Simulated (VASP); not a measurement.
Here is a VASP 6.6.1 calculation.

Contents of POSCAR:

```
HfN
1.0
    3.1933492915      0.0000000000      0.0000000000
   -1.5966746458      2.7655216096      0.0000000000
    0.0000000000      0.0000000000     25.2766867444
N Hf
4 4
Direct
    0.3333333333      0.6666666667      0.2967161035
    0.0000000000      0.0000000000      0.3983314070
    0.0000000000      0.0000000000      0.6016685930
    0.6666666667      0.3333333333      0.7032838965
    0.6666666667      0.3333333333      0.3475237552
    0.3333333333      0.6666666667      0.4502699975
    0.6666666667      0.3333333333      0.5497300025
    0.3333333333      0.6666666667      0.6524762448
```

Contents of INCAR.step1:

```
PREC = Accurate
ENCUT = 580
ISMEAR = 0
SIGMA = 0.1
LREAL = F
LASPH = T
NELM = 120
LDIPOL = T
IDIPOL = 3
DIPOL = 0.5 0.5 0.500
NBANDS = 40
GGA = PE
ALGO = Normal
EDIFF = 1E-5
LWAVE = T
LCHARG = F
GGA_COMPAT = F
NELMDL = -8
```

The input INCAR.step2:

```
PREC = Accurate
ENCUT = 580
EDIFF = 1E-6
ISMEAR = 0
SIGMA = 0.1
LREAL = F
LASPH = T
NELM = 120
ALGO = Normal
ISIF = 2
LWAVE = F
LCHARG = T
LDIPOL = T
IDIPOL = 3
DIPOL = 0.5 0.5 0.500
METAGGA = R2SCAN
LMIXTAU = T
LELF = T
LVHAR = T
LVACPOTAV = T
NBANDS = 40
ISTART = 1
GGA_COMPAT = F
```

The input KPOINTS:

```
regular mesh
0
Gamma
  12 12 1
```

Potentials or basis: VASP PAW PBE potentials, release 64 (N, Hf_pv).

Run with:

```bash
$ cat potpaw_PBE.64/N/POTCAR potpaw_PBE.64/Hf_pv/POTCAR > POTCAR
$ cp INCAR.step1 INCAR
$ mpirun -np 1 vasp_std > vasp.out
$ cp INCAR.step2 INCAR
$ mpirun -np 1 vasp_std > vasp.out
```

**Question.** Predict the band gap on the k mesh.

**Answer.** Zero (bands 30 and 31 overlap by 1.27 eV).

**Question.** Predict the largest force.

**Answer.** 7.057 eV/Å.

Forces in eV/Å, atoms in the order of the input:
```
N    0.000  0.000  5.191
N    0.000  0.000  1.637
N    0.000  0.000 -1.637
N    0.000  0.000 -5.191
Hf   0.000  0.000 -7.057
Hf   0.000  0.000 -0.082
Hf   0.000  0.000  0.082
Hf   0.000  0.000  7.057
```

Caveat: the PAW data sets were made with another functional, which shifts forces and pressure a little; spin-orbit coupling is left out, which moves the levels of the heavy elements.

Run time: the r2SCAN single point behind this (8 atoms in its input) needed 55 min on one MPI rank of virtual AMD Turin. The host was shared with other jobs, which can slow a run.
